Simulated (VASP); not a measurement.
Write the native input for VASP 6.6.1 that does the following.

```yaml
Task: single point
Functional: PBEsol
Potentials_or_basis: VASP PAW PBE potentials, release 64 (S, I, Li_sv)
Cutoff: 750 eV
k_mesh: 4 × 4 × 4
Occupations: gaussian, width 0.05 eV
Spin: no spin polarisation
Dipole_correction: no
Further_INCAR_settings: ALGO = Normal; EDIFF = 1e-06; NBANDS = 19
```

The structure of Li3SI lies in POSCAR:

```
Li3SI
1.0
    5.3125469116      0.0000000000      0.0000000000
    0.0000000000      5.3125469116      0.0000000000
    0.0000000000      0.0000000000      5.3125469116
S I Li
1 1 3
Direct
    0.0000000000      0.0000000000      0.0000000000
    0.5000000000      0.5000000000      0.5000000000
    0.5000000000      0.5000000000      0.0000000000
    0.5000000000      0.0000000000      0.5000000000
    0.0000000000      0.5000000000      0.5000000000
```

The input as run:

INCAR

```
PREC = Accurate
ENCUT = 750
EDIFF = 1E-6
ISMEAR = 0
SIGMA = 0.05
LREAL = F
LASPH = T
NELM = 120
ALGO = Normal
ISIF = 2
LWAVE = F
LCHARG = F
GGA = PS
NBANDS = 19
GGA_COMPAT = F
```

KPOINTS

```
Automatic mesh
0
Gamma
  4 4 4
```

Potentials or basis: VASP PAW PBE potentials, release 64 (S, I, Li_sv).

The run is started by

```console
$ cat potpaw_PBE.64/S/POTCAR potpaw_PBE.64/I/POTCAR potpaw_PBE.64/Li_sv/POTCAR > POTCAR
$ mpirun -np 1 vasp_std > vasp.out
```

Results of the run:

The pressure is -3.1 GPa and the band gap on the k mesh is 1.15 eV (least direct gap 1.22 eV).

Caveat: the cell stands under tension; the PAW data sets were made with another functional, which shifts forces and pressure a little; spin-orbit coupling is left out, which moves the levels of the heavy elements.

It took 42 s on 1 thread of Intel(R) Xeon(R) Processor (Emerald Rapids), on a shared host, peak memory 0.35 GiB.
